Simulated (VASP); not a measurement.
Here is a VASP 6.6.1 calculation.

The input INCAR:

```
  PREC = Accurate
  ENCUT = 520
  EDIFF = 1E-8
  ISMEAR = 0
  SIGMA = 0.01
  LREAL = False
  LASPH = True
  NELM = 200
  ALGO = Normal
  ISIF = 2
  LWAVE = False
  LCHARG = False
  ISPIN = 2
  MAGMOM = 0 0.04 0 0 0 0 0 0 0 0.03 0 0 0.05 0 0 0 0 0.03 0 0 0.04 0 0.03 0 0 0 0.07 0 0 0 0 0.05 0 0.01 0
  LORBIT = 11
  NUPDOWN = 1.0
  GGA = PE
  LEFG = True
  NELECT = 185.0
  NBANDS = 120
  GGA_COMPAT = False
```

Contents of KPOINTS:

```
Automatic mesh
0
Gamma
  1 1 1
  0.25 0.25 0.25
```

Contents of POSCAR:

```
Si12O23
1.0
   -2.5104095144      4.3481568267      5.5092742089
    5.0208190287      0.0000000000      5.5092742089
    5.0208190287      8.6963136534      0.0000000000
Si O
12 23
Direct
    0.4006507105      0.9433574721      0.0245043134
    0.9030766496      0.4091675811      0.3049560807
   -0.0048289408     -0.0061348323      0.2510688459
    0.4980024617      0.5071186692      0.0088650591
    0.0966535770      0.5732875541      0.4629860087
    0.5867983967      0.0876800168      0.1961792392
    0.4168534364      0.9270050992      0.5226803236
    0.9046590813      0.4252699072      0.7976707323
    0.0046085505     -0.0102820448      0.7603378145
    0.5128965027      0.4889220354      0.4981350245
    0.0753373287      0.5759033527      0.9772404034
    0.6027131269      0.0652828928      0.6955181730
    0.0188636688      0.4450330944      0.3986562116
    0.5468350122      1.0048501828      0.0814805403
    0.0686994156      0.7995352370      0.3720472618
    0.5719763581      0.3226942606      0.1376572278
    0.1728011896      0.0264973346      0.1049890484
    0.3340579607      0.4769523119      0.4480648447
    0.8063542803      0.9745159358      0.2164050228
    0.4513014915      0.7053779241      0.0606963974
    0.9284245517      0.1815576092      0.3237559170
    0.4251406197      0.0464974009      0.3536015785
    0.9232937867      0.5513061721      0.1435483695
    0.0242545531      0.4534699306      0.8949027946
    0.5689608506      0.9757321674      0.5818219415
    0.0469205473      0.8082932737      0.9000378526
    0.5859769135      0.3036764130      0.6213848304
    0.1948616242     -0.0253732560      0.6206535041
    0.6695253090      0.5101330122      0.8558037918
    0.2995686484      0.4807889202      0.9897893788
    0.8209963752      0.9696748330      0.7173881517
    0.4950750330      0.6909548361      0.5286386074
    0.9550812215      0.1948272041      0.8027264187
    0.4339345123      0.0384339299      0.8483091557
    0.9776265659      0.5545250290      0.6313020044
```

Potentials or basis: VASP PAW PBE potentials, release 64 (Si, O).

Launch:

```bash
$ cat potpaw_PBE.64/Si/POTCAR potpaw_PBE.64/O/POTCAR > POTCAR
$ mpirun -np 1 vasp_std > vasp.out
```

**Question.** Estimate the largest force.

**Answer.** 0.073 eV/Å.

Forces on the atoms (eV/Å):
```
Si   0.008 -0.013 -0.002
Si   0.056  0.038 -0.029
Si   0.006  0.031 -0.003
Si   0.012 -0.011 -0.001
Si  -0.019 -0.017 -0.014
Si  -0.023 -0.011 -0.003
Si  -0.016  0.024 -0.029
Si  -0.023 -0.005  0.015
Si   0.007  0.002  0.008
Si  -0.034  0.016  0.043
Si   0.002 -0.008 -0.017
Si  -0.006 -0.010  0.017
O    0.017  0.003  0.013
O    0.013 -0.001 -0.005
O   -0.002 -0.013  0.003
O   -0.006 -0.008  0.002
O   -0.002  0.011  0.004
O    0.030 -0.021 -0.019
O    0.010  0.002 -0.002
O    0.002 -0.014 -0.001
O   -0.026 -0.019 -0.012
O   -0.014 -0.014  0.013
O   -0.023 -0.016  0.025
O    0.017  0.000  0.000
O    0.017 -0.008 -0.008
O   -0.008 -0.005  0.000
O   -0.028  0.025 -0.028
O    0.001  0.015 -0.001
O    0.015  0.015 -0.019
O    0.003  0.023  0.017
O    0.012  0.005  0.009
O    0.029 -0.021  0.020
O   -0.002 -0.017  0.004
O   -0.006  0.005  0.010
O   -0.018  0.019 -0.006
```

Caveat: the k points lie up to 0.92 Å⁻¹ apart, too coarse for converged energies, forces and pressures; the cell carries a net charge on a neutralising background, which shifts energy and pressure; without QUAD_EFG the Cq values of the log hold for a quadrupole moment of 1 mb, not for the nuclei; the total moment is fixed, so each spin has its own Fermi level and the state may be an excited one.

The VASP run behind this (35 atoms in its input) took 6.3 min of wall time on one MPI rank of virtual AMD Turin. The host was shared with other jobs.
